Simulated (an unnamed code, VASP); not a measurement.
# One calculation of Cu, two programs

File INCAR:

```
PREC = Accurate ; ENCUT = 520
EDIFF = 1E-6 ; ISMEAR = 0
SIGMA = 0.15 ; LREAL = F
LASPH = T ; NELM = 100
ALGO = Fast ; ISIF = 2
LWAVE = F ; LCHARG = F
GGA = PS ; NBANDS = 18
```

KPOINTS

```
Automatic mesh
0
Gamma
  22 22 20
```

POSCAR

```
Cu
1.0
    1.3065407268     -3.9306426216      0.0000000000
    1.3065407268      3.9306426216      0.0000000000
    0.0000000000      0.0000000000      2.4495941160
Cu
2
Direct
    0.1338543804      0.8661456196      0.2500000000
    0.8661456196      0.1338543804      0.7500000000
```

Input for the unnamed code:

```yaml
crystal:
  lattice:
    - [1.3065407268, -3.9306426216, 0.0]
    - [1.3065407268, 3.9306426216, 0.0]
    - [0.0, 0.0, 2.449594116]
  atoms:
    - { symbol: Cu, position: [0.1338543804, 0.8661456196, 0.25] }
    - { symbol: Cu, position: [0.8661456196, 0.1338543804, 0.75] }
basis:
  ecutwfc: 520.0
kpoints:
  mp_grid: { grid: [22, 22, 20] }
hamiltonian:
  xc: pbesol
  pseudopotentials: { kind: paw, paw: { folder: soft_1 } }
scf:
  occupations: { method: gaussian, width: 0.15 }
output:
  forces: true
  stress: true
  eigenvalues: true
```

Change from the starting cell: volume 12.580 Å^3 an atom, stretch along a over the lengths across it, relative to the relaxed cell 1.0835.

Alike in both runs: task single point; functional PBEsol; k mesh 22 × 22 × 20; occupations gaussian, width 0.15 eV; no spin polarisation.

|  | VASP | unnamed code |
| --- | --- | --- |
| version | VASP 6.6.1 | unnamed code |
| potentials or method | VASP PAW PBE potentials, release 64 (Cu) | scalar-relativistic, plane waves, PAW |
| plane-wave cutoff (eV) | 520 | 520 |
| valence electrons in the cell | 22 | 38 |

```tsv
	VASP	unnamed code	unnamed code less VASP
gap on the k mesh at the Fermi level (eV)	none	none	-
pressure (GPa)	-4.7	-5.7	-1.02
traceless stress, the component that is largest in VASP (GPa)	-9.51	-9.37	+0.140
rms of the force components (eV/Å)	0.173	0.174	+0.0015
```

VASP's potentials were made for PBE, not for PBEsol, and the unnamed code warns of the same on its side. Atom by atom the forces differ by 0.002 eV/Å (rms over components). A gap of «none» marks a metal or a gap that the smearing closes. VASP's potentials hold 22 valence electrons a cell and the unnamed code's 38, so a difference there can come from the potentials and not from the codes.

How long it took:

- unnamed code: 53 s of wall time on 2 threads of an Arm Neoverse N1, started by `dft run input.yaml --threads 2 --pin off --max-ram 4096MiB --backend cpu --events-out ev --progress --plain --runs-dir out`.

Each time is that of a single run on a host shared with other jobs, which can slow it. A time includes anything else that the run computed. The unnamed code was a development build.
